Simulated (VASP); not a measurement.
Set up this calculation in VASP 6.6.1, as the native input.

| Property | Result |
| --- | --- |
| Task | single point |
| Functional | LDA |
| Potentials or basis | VASP PAW LDA potentials, release 64 (Ag, Pt) |
| Cutoff | 500 eV |
| k mesh | 4 × 4 × 4 |
| Occupations | methfessel-paxton, width 0.1 eV |
| Spin | no spin polarisation |
| Dipole correction | no |
| Further INCAR settings | ALGO = Normal; EDIFF = 1e-06; NBANDS = 28 |

The structure of AgPt3 lies in POSCAR:

```
AgPt3
1.0
    4.8400549232      0.0000000000      0.0000000000
    0.0000000000      4.8400549232      0.0000000000
    0.0000000000      0.0000000000      4.8400549232
Ag Pt
1 3
Direct
    0.0000000000      0.0000000000      0.0000000000
    0.5000000000      0.0000000000      0.0000000000
    0.0000000000      0.0000000000      0.5000000000
    0.0000000000      0.5000000000      0.0000000000
```

These files were run (other wordings do the same):

INCAR

```
SYSTEM = AgPt3
ALGO = Normal
EDIFF = 1E-6
ENCUT = 500
GGA = CA
GGA_COMPAT = .FALSE.
ISIF = 2
ISMEAR = 1
LASPH = .TRUE.
LCHARG = .FALSE.
LREAL = .FALSE.
LWAVE = .FALSE.
NBANDS = 28
NELM = 120
PREC = Accurate
SIGMA = 0.1
```

KPOINTS

```
k-points
0
G
  4 4 4
  0 0 0
```

Potentials or basis: VASP PAW LDA potentials, release 64 (Ag, Pt).

The run is started by

```sh
$ cat potpaw_LDA.64/Ag/POTCAR potpaw_LDA.64/Pt/POTCAR > POTCAR
$ mpirun -np 1 vasp_std > vasp.out
```

Results of the run:

* Pressure: -0.7 GPa
* Band gap on the k mesh: zero (an odd number of electrons rules out a gap without spin polarisation)

Caveat: spin-orbit coupling is left out, which moves the levels of the heavy elements.

Wall time 18 s on 1 thread of Intel(R) Xeon(R) Processor (Emerald Rapids), with other jobs on the host, peak memory 0.18 GiB.
